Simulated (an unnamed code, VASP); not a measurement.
## Ag in VASP and in the unnamed code

File INCAR:

```
SYSTEM = Ag
PREC = Accurate ; ENCUT = 600
EDIFF = 1E-7 ; ISMEAR = 0
SIGMA = 0.1 ; LREAL = .False.
LASPH = .True. ; NELM = 80
ALGO = Normal ; ISIF = 3
LWAVE = .False. ; LCHARG = .False.
GGA = PE ; IBRION = 2
NSW = 80 ; EDIFFG = -0.01
```

KPOINTS

```
regular mesh
0
Gamma
  18 18 18
  0 0 0
```

POSCAR

```
Ag
1.0
   -1.7240689148      1.7240689148      1.7240689148
    1.7240689148     -1.7240689148      1.7240689148
    1.7240689148      1.7240689148     -1.7240689148
Ag
1
Direct
    0.0000000000      0.0000000000      0.0000000000
```

Input for the unnamed code:

```yaml
crystal:
  lattice:
    - [-1.7240689148, 1.7240689148, 1.7240689148]
    - [1.7240689148, -1.7240689148, 1.7240689148]
    - [1.7240689148, 1.7240689148, -1.7240689148]
  atoms:
    - { symbol: Ag, position: [0.0, 0.0, 0.0] }
basis:
  ecutwfc: 420
kpoints:
  mp_grid: { grid: [18, 18, 18] }
hamiltonian:
  xc: pbe
scf:
  occupations: { method: gaussian, width: 0.1 }
output:
  forces: true
  stress: true
  eigenvalues: true
relax:
  adjacent_minimum: "off"
  f_tol: 0.01
  max_steps: 60
  cell: { stress_tol: 0.1 }
```

Alike in both runs: task relaxation of cell and atoms; functional PBE; k mesh 18 × 18 × 18; occupations gaussian, width 0.1 eV; no spin polarisation.

|  | VASP | unnamed code |
| --- | --- | --- |
| version | VASP 6.6.1 | unnamed code |
| potentials or method | VASP PAW PBE potentials, release 64 (Ag) | scalar-relativistic, plane waves, PAW |
| plane-wave cutoff (eV) | 600 | 420 |
| valence electrons in the cell | 11 | 19 |

The unnamed code gave:

| Property | Result |
| --- | --- |
| gap on the k mesh at the Fermi level, each at its own relaxed structure (eV) | none |
| relaxed volume (Å³/atom) | 18.03 |
| relaxed length of the cell vector where the two differ most in proportion (Å) | 2.861 |

Question: Which values does VASP return?

Answer: gap on the k mesh at the Fermi level, each at its own relaxed structure (eV): none; relaxed volume (Å³/atom): 18.00; relaxed length of the cell vector where the two differ most in proportion (Å): 2.860.

A gap of «none» marks a metal or a gap that the smearing closes. VASP's potentials hold 11 valence electrons a cell and the unnamed code's 19, so a difference there can come from the potentials and not from the codes.

Cost of the runs:

|  | VASP | unnamed code |
| --- | --- | --- |
| wall time | not given | 15 s |
| run on | 1 core | 1 thread |
| processor | Intel Xeon 8259CL | Arm Neoverse V2 |
| launch command | `mpirun -np 1 vasp_std > vasp.out` | `dft run input.yaml --threads 1 --pin off --max-ram 2560MiB --backend cpu --events-out ev --progress --plain --runs-dir out` |

Each run was timed once on a shared host, so it is rough. The unnamed code's time covers its whole relaxation, of 5 steps. The unnamed code was a development build. These times show the scale of the cost.
